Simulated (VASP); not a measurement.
# SiC (F-43m) in VASP: notebook, part 2 of 2

VASP 6.6.1.

## (3) Single point, LDA

Input file INCAR:

```
ALGO = Normal ; EDIFF = 1E-6
ENCUT = 600 ; GGA = CA
GGA_COMPAT = F ; ISIF = 2
ISMEAR = 0 ; LASPH = T
LCHARG = F ; LREAL = Auto
LWAVE = F ; NBANDS = 86
NELM = 120 ; PREC = Accurate
SIGMA = 0.01
```

Input file KPOINTS:

```
Automatic mesh
0
Gamma
  2 2 2
  0.5 0.5 0.5
```

Input file POSCAR:

```
SiC
1.0
   -4.3291140174      4.3291140174     -4.3291140174
    4.3291140174     -4.3291140174     -4.3291140174
   -4.3291140174     -4.3291140174      4.3291140174
Si C
16 16
Direct
    0.5000000000      0.0000000000      0.2500000000
    0.2500000000      0.0000000000      0.5000000000
    0.0000000000      0.0000000000      0.7500000000
    0.7500000000      0.7500000000      0.2500000000
    0.7500000000      0.0000000000      0.0000000000
    0.5000000000      0.7500000000      0.5000000000
    0.2500000000      0.7500000000      0.7500000000
    0.0000000000      0.5000000000      0.2500000000
    0.0000000000      0.7500000000      0.0000000000
    0.7500000000      0.5000000000      0.5000000000
    0.5000000000      0.5000000000      0.7500000000
    0.2500000000      0.2500000000      0.2500000000
    0.2500000000      0.5000000000      0.0000000000
    0.0000000000      0.2500000000      0.5000000000
    0.7500000000      0.2500000000      0.7500000000
    0.5000000000      0.2500000000      0.0000000000
    0.5000000000      0.2500000000      0.2500000000
    0.2500000000      0.2500000000      0.5000000000
    0.0000000000      0.2500000000      0.7500000000
    0.7500000000      0.0000000000      0.2500000000
    0.7500000000      0.2500000000      0.0000000000
    0.5000000000      0.0000000000      0.5000000000
    0.2500000000      0.0000000000      0.7500000000
    0.0000000000      0.7500000000      0.2500000000
    1.0000000000      1.0000000000      1.0000000000
    0.7500000000      0.7500000000      0.5000000000
    0.5000000000      0.7500000000      0.7500000000
    0.2500000000      0.5000000000      0.2500000000
    0.2500000000      0.7500000000      0.0000000000
    0.0000000000      0.5000000000      0.5000000000
    0.7500000000      0.5000000000      0.7500000000
    0.5000000000      0.5000000000      0.0000000000
```

Potentials or basis: VASP PAW LDA potentials, release 64 (Si, C).

Started as:

```sh
$ cat potpaw_LDA.64/Si/POTCAR potpaw_LDA.64/C/POTCAR > POTCAR
$ mpirun -np 1 vasp_std > vasp.out
```

OUTCAR:

```text
EDIFF = 1E-6
   ENCUT = 600
   GGA = CA
   ISIF = 2
   ISMEAR = 0
   LASPH = T
   LREAL = Auto
   NELM = 120
   PREC = Accurate

 ion  position               nearest neighbor table
   1  0.500  0.000  0.250-  17 1.87  20 1.87  22 1.87  29 1.87  10 3.06  12 3.06  14 3.06  15 3.06
                            16 3.06   2 3.06   4 3.06   5 3.06   6 3.06   7 3.06  13 3.06   9 3.06
   2  0.250  0.000  0.500-  18 1.87  22 1.87  23 1.87  24 1.87  11 3.06  12 3.06  14 3.06  15 3.06
                            16 3.06   1 3.06   3 3.06   6 3.06   7 3.06   9 3.06   8 3.06   4 3.06
   3  0.000  0.000  0.750-  19 1.87  23 1.87  25 1.87  26 1.87  12 3.06  13 3.06  14 3.06  15 3.06
                            16 3.06   2 3.06   5 3.06   7 3.06   9 3.06   4 3.06  10 3.06   6 3.06
   4  0.750  0.750  0.250-  20 1.87  24 1.87  26 1.87  32 1.87   6 3.06   8 3.06   9 3.06  10 3.06
                            14 3.06   1 3.06   2 3.06   3 3.06   5 3.06  11 3.06  16 3.06  13 3.06
   5  0.750  0.000  0.000-  20 1.87  21 1.87  25 1.87  27 1.87   9 3.06  12 3.06  14 3.06  15 3.06
                            16 3.06   1 3.06   3 3.06   4 3.06   8 3.06   6 3.06  11 3.06   7 3.06
   6  0.500  0.750  0.500-  22 1.87  26 1.87  27 1.87  28 1.87   5 3.06   7 3.06  10 3.06  11 3.06
                            15 3.06   1 3.06   2 3.06   3 3.06   4 3.06  13 3.06  12 3.06   8 3.06
   7  0.250  0.750  0.750-  23 1.87  27 1.87  29 1.87  30 1.87   6 3.06   9 3.06  11 3.06  13 3.06
                            16 3.06   1 3.06   2 3.06   3 3.06   5 3.06   8 3.06  14 3.06  10 3.06
   8  0.000  0.500  0.250-  21 1.87  24 1.87  28 1.87  30 1.87   9 3.06  10 3.06  12 3.06  13 3.06
                            14 3.06   2 3.06   4 3.06   6 3.06   7 3.06  15 3.06   5 3.06  16 3.06
   9  0.000  0.750  0.000-  24 1.87  25 1.87  29 1.87  31 1.87   5 3.06   7 3.06   8 3.06  12 3.06
[... 17 lines left out ...]
  19  0.000  0.250  0.750-   3 1.87  13 1.87  14 1.87  15 1.87
  20  0.750  0.000  0.250-   1 1.87   4 1.87   5 1.87  14 1.87
  21  0.750  0.250  0.000-   5 1.87   8 1.87  15 1.87  16 1.87
  22  0.500  0.000  0.500-   1 1.87   2 1.87   6 1.87  15 1.87
[... 8 lines left out ...]
  31  0.750  0.500  0.750-   9 1.87  10 1.87  11 1.87  15 1.87
  32  0.500  0.500  0.000-   4 1.87  11 1.87  13 1.87  16 1.87

  LATTYP: Found a body centered cubic cell.
 ALAT       =     8.6582280348

  Lattice vectors:

 A1 = (  -4.3291140174,   4.3291140174,  -4.3291140174)
[... 167 lines left out ...]
  ---------------------------------------------------
  ext. energy  EPLUGINS =         0.00000000
  ---------------------------------------------------
  free energy    TOTEN  =      -266.28615073 eV

  energy without entropy =     -266.28615073  energy(sigma->0) =     -266.28615073

 E-fermi :   7.7974     XC(G=0): -11.6412

 val. band max:        7.6807111794   @ k =   0.2500   0.2500   0.2500
 cond. band min:      10.3165026678   @ k =  -0.2500   0.2500   0.2500
 fundamental gap:      2.6357914884
 Fermi energy:         7.7973762752

 k-point     1 :       0.2500    0.2500    0.2500
  band No.  band energies     occupation
      1      -5.9612      2.00000
      2      -5.9612      2.00000
      3      -5.9612      2.00000
      4      -5.9612      2.00000
      5      -3.1157      2.00000
      6      -3.1157      2.00000
[... 68 lines left out ...]
     75      11.9684      0.00000
     76      11.9684      0.00000

 k-point     2 :      -0.2500    0.2500    0.2500
  band No.  band energies     occupation
      1      -6.7678      2.00000
      2      -5.1691      2.00000
      3      -5.1691      2.00000
      4      -5.1691      2.00000
      5      -5.1691      2.00000
      6      -3.8270      2.00000
[... 68 lines left out ...]
     75      13.6375      0.00000
     76      13.6375      0.00000
 [bands above 76 left out]

------------------------ aborting loop because EDIFF is reached ----------------------------------------

  FORCE on cell =-STRESS in cart. coord.  units (eV):
  Direction    XX          YY          ZZ          XY          YZ          ZX
  --------------------------------------------------------------------------------------
  -------------------------------------------------------------------------------------
  Total        0.3527728      0.3527728      0.3527728     -0.0000000     -0.0000000     -0.0000000
  in kB        1.7416006      1.7416006      1.7416006     -0.0000000     -0.0000000     -0.0000000
  external PRESSURE =       1.7416006 kB  Pullay stress =       0.0000000 kB

 VOLUME and BASIS-vectors are now :
 -----------------------------------------------------------------------------
  energy-cutoff  :      600.00
  volume of cell :      324.53
      direct lattice vectors                 reciprocal lattice vectors
    -4.329114017  4.329114017 -4.329114017    -0.115497074  0.000000000 -0.115497074
     4.329114017 -4.329114017 -4.329114017     0.000000000 -0.115497074 -0.115497074
    -4.329114017 -4.329114017  4.329114017    -0.115497074 -0.115497074  0.000000000

 POSITION                                       TOTAL-FORCE (eV/Angst)
 -----------------------------------------------------------------------------------
     -3.24684      1.08228     -1.08228        -0.000000      0.000000     -0.000000
     -3.24684     -1.08228      1.08228        -0.000000      0.000000      0.000000
     -3.24684     -3.24684      3.24684        -0.000000      0.000000      0.000000
     -1.08228     -1.08228     -5.41139        -0.000000      0.000000      0.000000
     -3.24684      3.24684     -3.24684        -0.000000      0.000000      0.000000
     -1.08228     -3.24684     -3.24684        -0.000000      0.000000     -0.000000
[... 24 lines left out ...]
     -4.32911     -2.16456     -2.16456         0.000000     -0.000000     -0.000000
      0.00000      0.00000     -4.32911         0.000000     -0.000000     -0.000000
 -----------------------------------------------------------------------------------
    total drift:                               -0.000003     -0.000003     -0.000003

  FREE ENERGIE OF THE ION-ELECTRON SYSTEM (eV)
  ---------------------------------------------------
  free  energy   TOTEN  =      -266.2861507327 eV

  energy  without entropy=     -266.2861507327  energy(sigma->0) =     -266.28615073
```

OSZICAR:

```text
N       E                     dE             d eps       ncg     rms          rms(c)
DAV:   1     0.398204422094E+03    0.39820E+03   -0.64664E+04   344   0.152E+03
DAV:   2    -0.258462668726E+03   -0.65667E+03   -0.62102E+03   428   0.245E+02
DAV:   3    -0.298972258647E+03   -0.40510E+02   -0.40160E+02   416   0.585E+01
DAV:   4    -0.299810327766E+03   -0.83807E+00   -0.83462E+00   424   0.940E+00
DAV:   5    -0.299833078739E+03   -0.22751E-01   -0.22728E-01   408   0.148E+00    0.371E+01
DAV:   6    -0.267709689292E+03    0.32123E+02   -0.10606E+02   386   0.246E+01    0.168E+01
DAV:   7    -0.266613719348E+03    0.10960E+01   -0.84681E+00   424   0.746E+00    0.690E+00
DAV:   8    -0.266320558318E+03    0.29316E+00   -0.56204E-01   386   0.201E+00    0.199E+00
DAV:   9    -0.266285780216E+03    0.34778E-01   -0.71789E-02   392   0.761E-01    0.287E-01
DAV:  10    -0.266286136565E+03   -0.35635E-03   -0.45643E-03   392   0.204E-01    0.147E-01
DAV:  11    -0.266286165422E+03   -0.28857E-04   -0.11669E-04   400   0.400E-02    0.590E-02
DAV:  12    -0.266286151837E+03    0.13585E-04   -0.21685E-05   432   0.118E-02    0.168E-02
DAV:  13    -0.266286150738E+03    0.10989E-05   -0.64181E-06   376   0.569E-03    0.287E-03
DAV:  14    -0.266286150733E+03    0.50368E-08   -0.20214E-07   208   0.143E-03
   1 F= -.26628615E+03 E0= -.26628615E+03  d E =-.874217E-61
```

stdout:

```text
POSCAR found type information on POSCAR SiC
 POSCAR found :  2 types and      32 ions
 scaLAPACK will be used
 LDA part: xc-table for (Slater(with rela. corr.)+CA(PZ))
 , standard interpolation
 POSCAR, INCAR and KPOINTS ok, starting setup
 FFT: planning ... GRIDC
 FFT: planning ... GRID_SOFT
 FFT: planning ... GRID
 WAVECAR not read
 entering main loop
```

Run time: 2.9 min. Hardware: 1 thread of AMD EPYC (Zen 3), shared host; peak memory 0.34 GiB.

Results:

```yaml
Free_energy: -266.2862 eV
Pressure: 0.2 GPa
Band_gap_on_the_k_mesh: 2.64 eV
```

Caveat: a shifted mesh leaves out Γ, where band edges can lie. A k mesh can miss the band edges.
